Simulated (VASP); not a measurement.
# MnS (P1) in VASP: single point with r2SCAN

Aim: the single point of MnS with r2SCAN.

All numbers are computed with VASP 6.6.1; they aren't measurements. Logs are shortened: lines on timing, memory, paths and dates and some standing lists are left out, and cuts for length are marked.

## Step 1: The cell of the first run

The typed cell holds 4 atoms: a = 3.570 Å, b = 3.715 Å, c = 5.376 Å, α = 88.86°, β = 90.68°, γ = 91.01°.

## Step 2: Single point, r2SCAN, collinear spin, ferromagnetic start

Contents of POSCAR:

```
MnS
1.0
   -2.5469610000     -0.0218470000      2.5018050000
    2.6495930000      0.0372800000      2.6044370000
    0.0591270000      5.3753410000      0.0154330000
Mn S
2 2
Direct
    0.9442730000      0.0460050000      0.0031020000
    0.5495260000      0.4903820000      0.4699880000
    0.0178160000      0.9719570000      0.5069740000
    0.5161750000      0.4697910000      0.9805070000
```

Contents of INCAR.step1:

```
ALGO = Normal
EDIFF = 1E-4
ENCUT = 520
GGA = PE
ISMEAR = -5
ISPIN = 2
LASPH = True
LCHARG = False
LMAXMIX = 4
LREAL = False
LWAVE = True
MAGMOM = 4.5 4.5 0 0
NBANDS = 31
NELM = 150
PREC = Accurate
SIGMA = 0.1
```

Contents of INCAR.step2:

```
ALGO = Normal
EDIFF = 1E-6
ENCUT = 520
ISIF = 2
ISMEAR = -5
ISPIN = 2
ISTART = 1
LASPH = True
LCHARG = True
LELF = True
LMAXMIX = 4
LMIXTAU = True
LORBIT = 11
LREAL = False
LVHAR = True
LWAVE = False
MAGMOM = 4.5 4.5 0 0
METAGGA = R2SCAN
NBANDS = 31
NELM = 150
PREC = Accurate
SIGMA = 0.1
```

Contents of KPOINTS:

```
k-points
0
Gamma
  5 5 4
```

Potentials or basis: VASP PAW PBE potentials, release 64 (Mn_pv, S).

Run with:

```bash
$ cat potpaw_PBE.64/Mn_pv/POTCAR potpaw_PBE.64/S/POTCAR > POTCAR
$ cp INCAR.step1 INCAR
$ mpirun -np 1 vasp_std > vasp.out
$ cp INCAR.step2 INCAR
$ mpirun -np 1 vasp_std > vasp.out
```

OUTCAR:

```text
EDIFF = 1E-6
   ENCUT = 520
   ISIF = 2
   ISMEAR = -5
   ISPIN = 2
   ISTART = 1
   LASPH = True
   LORBIT = 11
   LREAL = False
   METAGGA = R2SCAN
   NELM = 150
   PREC = Accurate

 ion  position               nearest neighbor table
   1  0.944  0.046  0.003-   4 2.21   4 2.56   4 2.61   3 2.70   3 2.73
   2  0.550  0.490  0.470-   3 2.44   3 2.58   4 2.64   3 2.64   3 2.69   4 2.75
   3  0.018  0.972  0.507-   2 2.44   2 2.58   2 2.64   2 2.69   1 2.70   1 2.73
   4  0.516  0.470  0.981-   1 2.21   1 2.56   1 2.61   2 2.64   2 2.75

  LATTYP: Found a triclinic cell.
 ALAT       =     3.7154844840
 B/A-ratio  =     1.7423477327
 C/A-ratio  =     0.9609046472
 COS(alpha) =     0.0001735905
 COS(beta)  =     0.0175973513
 COS(gamma) =     0.5574225220

  Lattice vectors:

 A1 = (   2.6495930000,   0.0372800000,   2.6044370000)
 A2 = (   2.5904660000,  -5.3380610000,   2.5890040000)
 A3 = (   2.5469610000,   0.0218470000,  -2.5018050000)

Analysis of symmetry for initial positions (statically):
=====================================================================
 Subroutine PRICEL returns:
 Original cell was already a primitive cell.

 Routine SETGRP: Setting up the symmetry group for a
 triclinic supercell.

 Subroutine GETGRP returns: Found  1 space group operations
 (whereof  1 operations were pure point group operations)
 out of a pool of  2 trial point group operations.

The static configuration has the point symmetry C_1 .

Analysis of symmetry for dynamics (positions and initial velocities):
=====================================================================
 Subroutine PRICEL returns:
 Original cell was already a primitive cell.

 Routine SETGRP: Setting up the symmetry group for a
 triclinic supercell.

 Subroutine GETGRP returns: Found  1 space group operations
 (whereof  1 operations were pure point group operations)
 out of a pool of  2 trial point group operations.

The dynamic configuration has the point symmetry C_1 .

Analysis of structural, dynamic, and magnetic symmetry:
=====================================================================
 Subroutine PRICEL returns:
 Original cell was already a primitive cell.

 Routine SETGRP: Setting up the symmetry group for a
 triclinic supercell.

 Subroutine GETGRP returns: Found  1 space group operations
 (whereof  1 operations were pure point group operations)
 out of a pool of  2 trial point group operations.

The overall configuration has the point symmetry C_1 .

 Subroutine INISYM returns: Found  1 space group operations
 (whereof  1 operations are pure point group operations),
 and found     1 'primitive' translations

----------------------------------------------------------------------------------------

                                     Primitive cell

  volume of cell :      71.2792

  direct lattice vectors                    reciprocal lattice vectors
    -2.546961000 -0.021847000  2.501805000    -0.196398957  0.001586737  0.199781430
     2.649593000  0.037280000  2.604437000     0.188672026 -0.002626733  0.192054499
     0.059127000  5.375341000  0.015433000    -0.002106735  0.186059376 -0.000519998

  length of vectors
     3.570226307  3.715484484  5.375688332     0.280156542  0.269237746  0.186072029

  position of ions in fractional coordinates (direct lattice)
     0.944273000  0.046005000  0.003102000
     0.549526000  0.490382000  0.469988000
     0.017816000  0.971957000  0.506974000
     0.516175000  0.469791000  0.980507000

  ion indices of the primitive-cell ions
   primitive index   ion index
                 1           1
                 2           2
                 3           3
                 4           4

----------------------------------------------------------------------------------------

 KPOINTS: k-points

Automatic generation of k-mesh.
 Grid dimensions read from file:
 generate k-points for:    5    5    4

 Generating k-lattice:

  Cartesian coordinates                     Fractional coordinates (reciprocal lattice)
    -0.039279791  0.000317347  0.039956286     0.200000000 -0.000000000 -0.000000000
     0.037734405 -0.000525347  0.038410900    -0.000000000  0.200000000  0.000000000
    -0.000526684  0.046514844 -0.000130000     0.000000000  0.000000000  0.250000000

  Length of vectors
     0.056031308  0.053847549  0.046518007

  Shift w.r.t. Gamma in fractional coordinates (k-lattice)
     0.000000000  0.000000000  0.000000000

 TETIRR: Found    298 inequivalent tetrahedra from      600

 Subroutine IBZKPT returns following result:
 ===========================================

 Found     51 irreducible k-points:

 Following reciprocal coordinates:
            Coordinates               Weight
  0.000000  0.000000  0.000000      1.000000
  0.200000 -0.000000  0.000000      2.000000
  0.400000  0.000000  0.000000      2.000000
  0.000000  0.200000 -0.000000      2.000000
  0.200000  0.200000  0.000000      2.000000
  0.400000  0.200000  0.000000      2.000000
[... 16 lines left out ...]
 -0.200000  0.200000  0.250000      2.000000
 -0.000000  0.400000  0.250000      2.000000
 [... further k-points ...]
   k-points           NKPTS =     51   k-points in BZ     NKDIM =     51   number of bands    NBANDS=     31
   number of dos      NEDOS =    301   number of ions     NIONS =      4
   total plane-waves  NPLWV =  31360
   dimension x,y,z NGX =    28 NGY =   28 NGZ =   40
   dimension x,y,z NGXF=    56 NGYF=   56 NGZF=   80
   ions per type =               2   2
   NGX,Y,Z   is equivalent  to a cutoff of  13.04, 12.53, 12.37 a.u.
   NGXF,Y,Z  is equivalent  to a cutoff of  26.08, 25.06, 24.74 a.u.
 SYSTEM =  unknown system
   PREC   = accura    normal or accurate (medium, high low for compatibility)
   ISTART =      1    job   : 0-new  1-cont  2-samecut
   ICHARG =      0    charge: 1-file 2-atom 10-const
   ISPIN  =      2    spin polarized calculation?
   LNONCOLLINEAR =      F non collinear calculations
   LSORBIT =      F    spin-orbit coupling
   LASPH  =      T    aspherical Exc in radial PAW
   ENCUT  =  520.0 eV  38.22 Ry    6.18 a.u.   6.64  6.91 10.00*2*pi/ulx,y,z
   NELM   =    150;   NELMIN=  2; NELMDL=  0     # of ELM steps
   EDIFF  = 0.1E-05   stopping-criterion for ELM
   LREAL  =      F    real-space projection
   EDIFFG = 0.1E-04   stopping-criterion for IOM
   NSW    =      0    number of steps for IOM
   IBRION =     -1    ionic relax: 0-MD 1-quasi-New 2-CG
   NFREE  =      0    steps in history (QN), initial steepest desc. (CG)
   ISIF   =      2    stress and relaxation
   ISYM   =      2    0-nonsym 1-usesym 2-fastsym
   POTIM  = 0.5000    time-step for ionic-motion
   TEBEG  =    0.0;   TEEND  =   0.0 temperature during run
   PSTRESS=    0.0 pullay stress
   NELECT =      38.0000    total number of electrons
   NUPDOWN=      -1.0000    fix difference up-down
   EMIN   =  10.00;   EMAX   =-10.00  energy-range for DOS
   EFERMI =   0.00;   METHOD = LEGACY
   ISMEAR =    -5;   SIGMA  =   0.10  broadening in eV -4-tet -1-fermi 0-gaus
   EFERMI_NEDOS =   21; number of points for ismear=-14 and -15
   IALGO  =     38    algorithm
   IMIX   =      4    mixing-type and parameters
     AMIX     =   0.40;   BMIX     =  1.00
     AMIX_MAG =   1.60;   BMIX_MAG =  1.00
  volume/ion in A,a.u.               =      17.82       120.25
  Fermi-wavevector in a.u.,A,eV,Ry     =   1.327441  2.508499 23.974804  1.762098
  Thomas-Fermi vector in A             =   2.456753
   LORBIT       =     11    0 simple, 1 ext, 2 COOP (PROOUT), +10 PAW based schemes
   METAGGA = R2SCAN    functional components
   LHFCALC =     F    Hartree Fock is set to
   AEXX    =    0.0000 exact exchange contribution
   IVDW    =     0    specifies the selected vdW correction
   LEPSILON=     F    determine dielectric tensor
   LRPA    =     F    only Hartree local field effects (RPA)
 spin polarized calculation
 Fermi weights with tetrahedron method with Bloechl corrections
  energy-cutoff  :      520.00
  volume of cell :       71.28
 maximum number of plane-waves:      1933
   NGX = 13   NGY = 13   NGZ = 19

 number of electron      37.9999987 magnetization      10.0000946

 number of electron      37.9999987 magnetization       9.9999986

 Free energy of the ion-electron system (eV)
  ---------------------------------------------------
  ext. energy  EPLUGINS =         0.00000000
  ---------------------------------------------------
  free energy    TOTEN  =       -49.31253434 eV

  energy without entropy =      -49.31253434  energy(sigma->0) =      -49.31253434

 E-fermi :   6.5673     XC(G=0): -11.1415

 val. band max:        6.5189539842   @ k =   0.0000   0.4000  -0.0000
 cond. band min:       6.5673942870   @ k =  -0.4000   0.4000   0.0000
 fundamental gap:      0.0484403028
 Fermi energy:         6.5673155552

 spin component 1

 k-point     1 :       0.0000    0.0000    0.0000
  band No.  band energies     occupation
      1     -46.7930      1.00000
      2     -46.7575      1.00000
      3     -46.7327      1.00000
      4     -46.6713      1.00000
      5     -46.6450      1.00000
      6     -46.6379      1.00000
[... 805 lines left out ...]
     30      13.8718      0.00000
     31      14.5246      0.00000

 [... further k-points ...]

 spin component 2

 k-point     1 :       0.0000    0.0000    0.0000
  band No.  band energies     occupation
      1     -40.5190      1.00000
      2     -40.4979      1.00000
      3     -40.4891      1.00000
      4     -40.4808      1.00000
      5     -40.4680      1.00000
      6     -40.4440      1.00000
[... 805 lines left out ...]
     30      15.2255      0.00000
     31      16.0656      0.00000

 [... further k-points ...]
[... 5 lines left out ...]
  --------------------------------------------------------------------------------------
  -------------------------------------------------------------------------------------
  Total        4.5801419     -0.8983501      1.2624654     -0.4544716     -0.1020460     -0.7225374
  in kB      102.9500745    -20.1926505     28.3770489    -10.2153783     -2.2937380    -16.2408238
  external PRESSURE =      37.0448243 kB  Pullay stress =       0.0000000 kB

 VOLUME and BASIS-vectors are now :
 -----------------------------------------------------------------------------
  energy-cutoff  :      520.00
  volume of cell :       71.28
      direct lattice vectors                 reciprocal lattice vectors
    -2.546961000 -0.021847000  2.501805000    -0.196398957  0.001586737  0.199781430
     2.649593000  0.037280000  2.604437000     0.188672026 -0.002626733  0.192054499
     0.059127000  5.375341000  0.015433000    -0.002106735  0.186059376 -0.000519998

 POSITION                                       TOTAL-FORCE (eV/Angst)
 -----------------------------------------------------------------------------------
     -2.28295     -0.00224      2.48225        -2.130129     -0.044498     -0.053707
     -0.07252      2.53262      2.65923         0.173234      0.173828     -0.480489
      2.55989      2.76100      2.58380         0.002664     -0.420393      0.428812
     -0.01195      5.27680      2.53004         1.954231      0.291063      0.105383
 -----------------------------------------------------------------------------------
    total drift:                                0.001124      0.016515      0.019179

  FREE ENERGIE OF THE ION-ELECTRON SYSTEM (eV)
  ---------------------------------------------------
  free  energy   TOTEN  =       -49.3125343415 eV

  energy  without entropy=      -49.3125343415  energy(sigma->0) =      -49.31253434

 total charge

# of ion       s       p       d       tot
------------------------------------------
    1        0.248   6.190   4.928  11.366
    2        0.223   6.163   4.898  11.284
    3        1.311   2.474   0.000   3.785
    4        1.313   2.502   0.000   3.816
--------------------------------------------------
tot          3.095  17.329   9.826  30.250

 magnetization (x)

# of ion       s       p       d       tot
------------------------------------------
    1        0.050   0.045   4.354   4.449
    2        0.050   0.038   4.412   4.500
    3        0.030   0.121   0.000   0.151
    4        0.027   0.120   0.000   0.147
--------------------------------------------------
tot          0.157   0.324   8.766   9.247
```

Wall time 17 min (1 thread of Intel Xeon 8259CL, shared host); peak memory 0.31 GiB.

Results:

```yaml
Free_energy: -49.3125 eV
Pressure: 3.7 GPa
Largest_force: 2.131 eV/Å
Net_moment: 10.00 μB per cell
Site_moments: Mn +4.45, +4.50; S +0.15 μB
Valence_electrons_inside_the_program's_atomic_spheres: Mn 11.37, 11.28; S 3.79, 3.82
```

Forces in eV/Å, atoms in the order of the input:
```
Mn  -2.130 -0.044 -0.054
Mn   0.173  0.174 -0.480
S    0.003 -0.420  0.429
S    1.954  0.291  0.105
```

Stress tensor (GPa, compression positive):
```
10.30 -1.02 -1.62
-1.02 -2.02 -0.23
-1.62 -0.23  2.84
```

Caveat: the PAW data sets were made with another functional, which shifts forces and pressure a little; semilocal functionals often make such compounds metallic where correlation or magnetic order opens a gap, which also shifts bond lengths; only a ferromagnetic start was run, and an antiferromagnetic order may lie lower in energy; tetrahedron occupations give inexact forces and stress in metals.
